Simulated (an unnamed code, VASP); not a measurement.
# One calculation of MgSe, two programs

INCAR

```
  PREC = Accurate
  ENCUT = 520
  EDIFF = 1E-8
  ISMEAR = -1
  SIGMA = 0.01
  LREAL = F
  LASPH = T
  NELM = 120
  ALGO = Normal
  ISIF = 2
  LWAVE = F
  LCHARG = F
  GGA = PE
  LEFG = T
  NBANDS = 16
  GGA_COMPAT = F
```

The input KPOINTS:

```
regular mesh
0
Gamma
  7 7 4
```

POSCAR

```
MgSe
1.0
    4.1370378691      0.0000000000      0.0000000000
   -2.0685189345      3.5827798910      0.0000000000
    0.0000000000      0.0000000000      6.8167178300
Mg Se
2 2
Direct
    0.6666666667      0.3333333333      0.4983122400
    0.3333333333      0.6666666667      0.9983122400
    0.6666666667      0.3333333333      0.8766877600
    0.3333333333      0.6666666667      0.3766877600
```

Input for the unnamed code:

```yaml
crystal:
  lattice:
    - [4.1370378691, 0.0, 0.0]
    - [-2.0685189345, 3.582779891, 0.0]
    - [0.0, 0.0, 6.81671783]
  atoms:
    - { symbol: Mg, position: [0.6666666667, 0.3333333333, 0.49831224] }
    - { symbol: Mg, position: [0.3333333333, 0.6666666667, 0.99831224] }
    - { symbol: Se, position: [0.6666666667, 0.3333333333, 0.87668776] }
    - { symbol: Se, position: [0.3333333333, 0.6666666667, 0.37668776] }
kpoints:
  mp_grid: { grid: [7, 7, 4] }
scf:
  occupations: { method: fermi_dirac, width: 0.01 }
hamiltonian:
  xc: pbe
  pseudopotentials: { kind: all_electron, datasets: crystal }
output:
  forces: true
  stress: true
  eigenvalues: true
  efg: { contact_densities: true }
```

Change from the starting cell: equal xx and yy strain of -2 %, crystal datasets.

Alike in both runs: task electric field gradients; functional PBE; k mesh 7 × 7 × 4; occupations fermi-dirac, width 0.01 eV; no spin polarisation.

|  | VASP | unnamed code |
| --- | --- | --- |
| version | VASP 6.6.1 | unnamed code |
| potentials or method | VASP PAW PBE potentials, release 64 (Mg, Se), cutoff 520 eV | all-electron PAW with datasets made for the crystal, scalar-relativistic |

VASP gave:

```
gap on the k mesh at the Fermi level (eV)                     : 2.87
pressure (GPa)                                                : 3.3
traceless stress, the component that is largest in VASP (GPa) : -1.32
rms of the force components (eV/Å)                            : 0.084
size of Vzz on the site where it differs most (V/Å²)          : 9.6
```

Task: Estimate the unnamed code's values.

Result: gap on the k mesh at the Fermi level (eV): 2.87; pressure (GPa): 3.3; traceless stress, the component that is largest in VASP (GPa): -1.32; rms of the force components (eV/Å): 0.083; size of Vzz on the site where it differs most (V/Å²): 9.3.

Atom by atom the forces differ by 0.001 eV/Å (rms over components). The unnamed code ran all-electron here, and VASP with PAW potentials.

How long it took:

|  | unnamed code | VASP |
| --- | --- | --- |
| wall time | 8.2 s | not given |
| run on | 1 thread | 1 core |
| processor | Intel Xeon Platinum 8488C (Sapphire Rapids) | Intel Xeon 8259CL |
| launch command | `dft run input.yaml --threads 1 --pin off --max-ram 6144MiB --backend cpu --events-out ev --progress --plain --runs-dir out` | `mpirun -np 1 vasp_std > vasp.out` |

Each run was timed once on a host shared with other jobs, which can slow it. A time includes anything else that the run computed. The unnamed code was a development build. These times show the scale of the cost.
